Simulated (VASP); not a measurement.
Write the native input for VASP 6.6.1 that does the following.

* Task: single point
* Functional: PBE
* Potentials or basis: VASP PAW PBE potentials, release 64 (Cd, S)
* Cutoff: 520 eV
* k mesh: 10 × 10 × 10
* Occupations: gaussian, width 0.1 eV
* Spin: no spin polarisation
* Dipole correction: no
* Further INCAR settings: ALGO = Normal; EDIFF = 1e-06; NBANDS = 26

The structure of CdS4 lies in POSCAR:

```
CdS4
1.0
   -3.0316421596      3.0316421596      3.0316421596
    3.0316421596     -3.0316421596      3.0316421596
    3.0316421596      3.0316421596     -3.0316421596
Cd S
1 4
Direct
    0.0000000000      0.0000000000      0.0000000000
    0.0000000000      0.0000000000      0.5000000000
    0.0000000000      0.5000000000      0.0000000000
    0.5000000000      0.0000000000      0.0000000000
    0.5000000000      0.5000000000      0.5000000000
```

The cell was generated, and may not be a known phase.

One way to write it, as run:

INCAR

```
SYSTEM = CdS4
PREC     = Accurate       ! precision mode
ENCUT    = 520            ! plane-wave cutoff, eV
EDIFF    = 1E-6           ! SCF threshold, eV
ISMEAR   = 0              ! smearing method
SIGMA    = 0.1            ! smearing width, eV
LREAL    = .False.        ! projectors in reciprocal space
LASPH    = .True.         ! aspherical terms in the spheres
NELM     = 60             ! most SCF steps
ALGO     = Normal         ! electronic algorithm
ISIF     = 2              ! what is computed and relaxed
LWAVE    = .False.        ! write WAVECAR
LCHARG   = .False.        ! write CHGCAR
GGA      = PE             ! functional
NBANDS   = 26             ! bands
```

KPOINTS

```
regular mesh
0
Gamma
  10 10 10
  0 0 0
```

Potentials or basis: VASP PAW PBE potentials, release 64 (Cd, S).

The run is started by

```sh
$ cat potpaw_PBE.64/Cd/POTCAR potpaw_PBE.64/S/POTCAR > POTCAR
$ mpirun -np 1 vasp_std > vasp.out
```

Results of the run:

```yaml
Pressure: 0.3 GPa
Band_gap_on_the_k_mesh: zero (bands 18 and 19 overlap by 2.42 eV)
```

It took 60 s on 1 thread of Intel(R) Xeon(R) 6975P-C (Granite Rapids), with other jobs on the host, peak memory 0.3 GiB.
